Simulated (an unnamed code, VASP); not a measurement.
## One calculation of WF3, two programs

```
W F
1.0
     2.92176    1.68688    2.42123
    -2.92176    1.68688    2.42123
     0.00000   -3.37376    2.42123
W F
1 3
Cartesian
  0.0000 0.0000 0.0000
  0.0000 -1.6869 1.2106
  1.4609 0.8434 1.2106
  -1.4609 0.8434 1.2106
```

Alike in both runs: functional PBE; k mesh 12 × 12 × 12; occupations gaussian, width 0.01 eV; collinear spin.

The unnamed code relaxed the structure, and its values are those at the end. VASP's run is a single point on that final structure, the one shown.

```csv
,VASP,unnamed code
version,VASP 6.6.1,unnamed code
potentials or method,"VASP PAW PBE potentials, release 64 (W_sv, F)","scalar-relativistic, plane waves, PAW"
plane-wave cutoff (eV),520,420
valence electrons in the cell,35,35
```

|  | VASP | unnamed code | unnamed code less VASP |
| --- | --- | --- | --- |
| gap on the k mesh at the Fermi level (eV) | 0.20 | 0.21 | +0.010 |
| least direct gap on the mesh (eV) | 1.10 | 1.12 | +0.013 |
| pressure (GPa) | 0.6 | 0.0 | -0.64 |
| net moment per atom (μB) | 0.75 | 0.75 | 0.000 |
| size of the moment on the site where the two differ most (μB) | 2.40 | 1.49 | -0.914 |

Site moments also hang on the region over which each program counts them. The unnamed code's warnings: xc potential rough in thin density.

Neither program's run includes spin-orbit coupling.

Time and hardware:

|  | unnamed code | VASP |
| --- | --- | --- |
| wall time | 12 min | not given |
| run on | 1 thread | 1 core |
| processor | Intel Xeon at 2.5 GHz (Skylake/Cascade Lake) | Intel Xeon 6975P-C (Granite Rapids) |
| launch command | `dft run input.yaml --threads 1 --pin off --max-ram 2560MiB --backend cpu --events-out ev --progress --plain --runs-dir out` | `mpirun -np 1 vasp_std > vasp.out` |

Each run was timed once on a shared host, so it is rough. The unnamed code's time covers its whole relaxation, of 10 steps. The unnamed code was a development build.
